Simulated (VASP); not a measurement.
# HfC (Fm-3m) in VASP: settings compared

HfC is run at these levels: BLYP, PBEsol+D3(BJ); tasks: single point.

All numbers are computed with VASP 6.6.1; they aren't measurements. Logs are shortened: lines on timing, memory, paths and dates and some standing lists are left out, and cuts for length are marked.

### Step 1. The cell of the first run

The structure is cubic, space group Fm-3m (No. 225). The conventional cell has a = 4.650 Å, b = 4.650 Å, c = 4.650 Å, α = 90.00°, β = 90.00°, γ = 90.00°. Hf (site symmetry m-3m) has 6 C at 2.33 Å within 3.1 Å. Within 3.1 Å of C (site symmetry m-3m) lie 6 Hf at 2.33 Å.

### Step 2. Single point, BLYP

INCAR

```
SYSTEM = HfC
PREC = Accurate
ENCUT = 600
EDIFF = 1E-6
ISMEAR = 0
SIGMA = 0.05
LREAL = .False.
LASPH = .True.
NELM = 120
ALGO = Normal
ISIF = 2
LWAVE = .False.
LCHARG = .False.
GGA = B5
ALDAX = 1.0
AGGAX = 1.0
AGGAC = 1.0
ALDAC = 0.0
NBANDS = 14
GGA_COMPAT = .False.
```

KPOINTS

```
Automatic mesh
0
Gamma
  8 8 8
  0 0 0
```

POSCAR

```
HfC
1.0
    0.0000000000      2.3250013489      2.3250013489
    2.3250013489      0.0000000000      2.3250013489
    2.3250013489      2.3250013489      0.0000000000
Hf C
1 1
Direct
    0.5000000000      0.5000000000      0.5000000000
    0.0000000000      0.0000000000      0.0000000000
```

Potentials or basis: VASP PAW PBE potentials, release 64 (Hf_pv, C).

On the command line:

```sh
cat potpaw_PBE.64/Hf_pv/POTCAR potpaw_PBE.64/C/POTCAR > POTCAR
mpirun -np 1 vasp_std > vasp.out
```

OUTCAR:

```text
SYSTEM = HfC
   PREC = Accurate
   ENCUT = 600
   EDIFF = 1E-6
   ISMEAR = 0
   LREAL = .False.
   LASPH = .True.
   NELM = 120
   ISIF = 2
   GGA = B5

 ion  position               nearest neighbor table
   1  0.500  0.500  0.500-   2 2.33   2 2.33   2 2.33   2 2.33   2 2.33   2 2.33
   2  0.000  0.000  0.000-   1 2.33   1 2.33   1 2.33   1 2.33   1 2.33   1 2.33

  LATTYP: Found a face centered cubic cell.
 ALAT       =     4.6500026978

  Lattice vectors:

 A1 = (   0.0000000000,   2.3250013489,   2.3250013489)
 A2 = (   2.3250013489,   0.0000000000,   2.3250013489)
 A3 = (   2.3250013489,   2.3250013489,   0.0000000000)

Analysis of symmetry for initial positions (statically):
=====================================================================
 Subroutine PRICEL returns:
 Original cell was already a primitive cell.

 Routine SETGRP: Setting up the symmetry group for a
 face centered cubic supercell.

 Subroutine GETGRP returns: Found 48 space group operations
 (whereof 48 operations were pure point group operations)
 out of a pool of 48 trial point group operations.

The static configuration has the point symmetry O_h .

Analysis of symmetry for dynamics (positions and initial velocities):
=====================================================================
 Subroutine PRICEL returns:
 Original cell was already a primitive cell.

 Routine SETGRP: Setting up the symmetry group for a
 face centered cubic supercell.

 Subroutine GETGRP returns: Found 48 space group operations
 (whereof 48 operations were pure point group operations)
 out of a pool of 48 trial point group operations.

The dynamic configuration has the point symmetry O_h .

 Subroutine INISYM returns: Found 48 space group operations
 (whereof 48 operations are pure point group operations),
 and found     1 'primitive' translations

----------------------------------------------------------------------------------------

                                     Primitive cell

  volume of cell :      25.1362

  direct lattice vectors                    reciprocal lattice vectors
     0.000000000  2.325001349  2.325001349    -0.215053639  0.215053639  0.215053639
     2.325001349  0.000000000  2.325001349     0.215053639 -0.215053639  0.215053639
     2.325001349  2.325001349  0.000000000     0.215053639  0.215053639 -0.215053639

  length of vectors
     3.288048440  3.288048440  3.288048440     0.372483829  0.372483829  0.372483829

  position of ions in fractional coordinates (direct lattice)
     0.500000000  0.500000000  0.500000000
     0.000000000  0.000000000  0.000000000

  ion indices of the primitive-cell ions
   primitive index   ion index
                 1           1
                 2           2

[... 88 lines left out ...]
   IALGO  =     38    algorithm
   IMIX   =      4    mixing-type and parameters
     AMIX     =   0.40;   BMIX     =  1.00
     AMIX_MAG =   1.60;   BMIX_MAG =  1.00
  volume/ion in A,a.u.               =      12.57        84.81
  Fermi-wavevector in a.u.,A,eV,Ry     =   1.346948  2.545363 24.684643  1.814270
  Thomas-Fermi vector in A             =   2.474739
   LORBIT       =      0    0 simple, 1 ext, 2 COOP (PROOUT), +10 PAW based schemes
   GGA     = B5    functional components
   LHFCALC =     F    Hartree Fock is set to
   AEXX    =    0.0000 exact exchange contribution
   IVDW    =     0    specifies the selected vdW correction
   LEPSILON=     F    determine dielectric tensor
   LRPA    =     F    only Hartree local field effects (RPA)
 non-spin polarized calculation
 Gauss-broadening in eV      SIGMA  =   0.05
  energy-cutoff  :      600.00
  volume of cell :       25.14
 maximum number of plane-waves:       869
 NGX is ok and might be reduce to    28

 number of electron      14.0000000 magnetization

 Free energy of the ion-electron system (eV)
  ---------------------------------------------------
  ext. energy  EPLUGINS =         0.00000000
  ---------------------------------------------------
  free energy    TOTEN  =       -19.11872964 eV

  energy without entropy =      -19.11799750  energy(sigma->0) =      -19.11836357

 E-fermi :   6.4023     XC(G=0): -11.6112

 val. band max:        6.3885056205   @ k =   0.5000   0.5000   0.0000
 cond. band min:       6.4354693592   @ k =   0.1250   0.1250   0.0000
 fundamental gap:      0.0469637388
 Fermi energy:         6.4023020530

 k-point     1 :       0.0000    0.0000    0.0000
  band No.  band energies     occupation
      1     -23.1249      2.00000
      2     -23.1249      2.00000
      3     -23.1249      2.00000
      4      -5.7192      2.00000
      5       7.4266      0.00000
      6       7.4266      0.00000
      7       7.4266      0.00000
      8       7.8396      0.00000
      9       7.8396      0.00000
     10       7.8396      0.00000
     11       9.7895      0.00000
     12       9.7895      0.00000
     13      13.4882      0.00000
     14      17.9773      0.00000
[... 377 lines left out ...]
      1     -23.6949      2.00000
      2     -23.3673      2.00000
      3     -23.2512      2.00000
      4      -2.6726      2.00000
      5       1.6211      2.00000
      6       3.7719      2.00000
      7       3.9775      2.00000
      8      10.3270      0.00000
      9      10.6348      0.00000
     10      12.3585      0.00000
     11      15.3532      0.00000
     12      15.9091      0.00000
     13      17.5436      0.00000
     14      19.3272      0.00000

 [... further k-points ...]

------------------------ aborting loop because EDIFF is reached ----------------------------------------

  FORCE on cell =-STRESS in cart. coord.  units (eV):
  Direction    XX          YY          ZZ          XY          YZ          ZX
  --------------------------------------------------------------------------------------
  -------------------------------------------------------------------------------------
  Total        1.1787483      1.1787483      1.1787483      0.0000000      0.0000000     -0.0000000
  in kB       75.1332278     75.1332278     75.1332278      0.0000000      0.0000000     -0.0000000
  external PRESSURE =      75.1332278 kB  Pullay stress =       0.0000000 kB

 VOLUME and BASIS-vectors are now :
 -----------------------------------------------------------------------------
  energy-cutoff  :      600.00
  volume of cell :       25.14
      direct lattice vectors                 reciprocal lattice vectors
     0.000000000  2.325001349  2.325001349    -0.215053639  0.215053639  0.215053639
     2.325001349  0.000000000  2.325001349     0.215053639 -0.215053639  0.215053639
     2.325001349  2.325001349  0.000000000     0.215053639  0.215053639 -0.215053639

 POSITION                                       TOTAL-FORCE (eV/Angst)
 -----------------------------------------------------------------------------------
      2.32500      2.32500      2.32500        -0.000000     -0.000000     -0.000000
      0.00000      0.00000      0.00000         0.000000      0.000000      0.000000
 -----------------------------------------------------------------------------------
    total drift:                                0.000000      0.000000      0.000000

  FREE ENERGIE OF THE ION-ELECTRON SYSTEM (eV)
  ---------------------------------------------------
  free  energy   TOTEN  =       -19.1187296420 eV

  energy  without entropy=      -19.1179975004  energy(sigma->0) =      -19.11836357
```

It took 28 s on 1 thread of Intel Xeon 8481C, shared host; peak memory 0.16 GiB.

What came out:

- Free energy: -19.1187 eV
- Pressure: 7.5 GPa
- Band gap on the k mesh: zero (bands 7 and 8 overlap by 1.38 eV)

Levels at points of the mesh, in eV from the Fermi level:
| k point | band 5 | band 6 | band 7 | band 8 | band 9 | band 10 |
| --- | --- | --- | --- | --- | --- | --- |
| (0.00, 0.00, 0.00) | 1.02 | 1.02 | 1.02 | 1.44 | 1.44 | 1.44 |
| (0.50, 0.00, 0.00) | -5.93 | -2.94 | -2.94 | 5.24 | 5.24 | 5.75 |
| (0.50, 0.50, 0.00) | -2.36 | -1.59 | -0.01 | -0.01 | 5.25 | 6.61 |

Caveat: the cell stands under pressure; the PAW data sets were made with another functional, which shifts forces and pressure a little; spin-orbit coupling is left out, which moves the levels of the heavy elements.

### Step 3. Single point, PBEsol+D3(BJ) (11.50 Å³/atom)

This run uses another cell than the first one, of 11.50 Å³/atom.

INCAR

```
PREC     = Accurate       # precision mode
ENCUT    = 600            # plane-wave cutoff, eV
EDIFF    = 1E-6           # SCF threshold, eV
ISMEAR   = 0              # smearing method
SIGMA    = 0.05           # smearing width, eV
LREAL    = F              # projectors in reciprocal space
LASPH    = T              # aspherical terms in the spheres
NELM     = 120            # most SCF steps
ALGO     = Normal         # electronic algorithm
ISIF     = 2              # what is computed and relaxed
LWAVE    = F              # write WAVECAR
LCHARG   = F              # write CHGCAR
GGA      = PS             # functional
IVDW     = 12             # dispersion correction
NBANDS   = 14             # bands
GGA_COMPAT= F
```

KPOINTS

```
regular mesh
0
Gamma
  8 8 8
```

POSCAR

```
HfC
1.0
    0.0000000000      2.2570289543      2.2570289543
    2.2570289543      0.0000000000      2.2570289543
    2.2570289543      2.2570289543      0.0000000000
Hf C
1 1
Direct
    0.5000000000      0.5000000000      0.5000000000
    0.0000000000      0.0000000000      0.0000000000
```

Potentials or basis: VASP PAW PBE potentials, release 64 (Hf_pv, C).

On the command line:

```sh
cat potpaw_PBE.64/Hf_pv/POTCAR potpaw_PBE.64/C/POTCAR > POTCAR
mpirun -np 1 vasp_std > vasp.out
```

It took 7.9 s on 1 thread of Intel Xeon 8481C, shared host; peak memory 0.18 GiB.

The run converged. Its results:

```
Free energy                : -22.9171 eV
Pressure                   : 11.5 GPa
Band gap on the k mesh     : zero (bands 7 and 8 overlap by 1.50 eV)
Dispersion energy per atom : -0.399 eV
```

Levels at points of the mesh, in eV from the Fermi level:
```tsv
k point	band 3	band 4	band 5	band 6	band 7	band 8	band 9	band 10	band 11	band 12
(0.00, 0.00, 0.00)	-29.02	-12.69	1.13	1.13	1.13	1.41	1.41	1.41	3.69	3.69
(0.50, 0.00, 0.00)	-29.11	-8.32	-6.54	-3.26	-3.26	5.87	5.87	6.40	7.02	12.67
(0.50, 0.50, 0.00)	-29.34	-10.73	-2.40	-2.11	0.08	0.08	5.88	7.51	7.51	9.58
```

Caveat: the cell stands under pressure; the PAW data sets were made with another functional, which shifts forces and pressure a little; spin-orbit coupling is left out, which moves the levels of the heavy elements.

(Part 1 of 2 ends here.)

The gap in the log of VASP goes by the Fermi energy; the results here count the filled bands.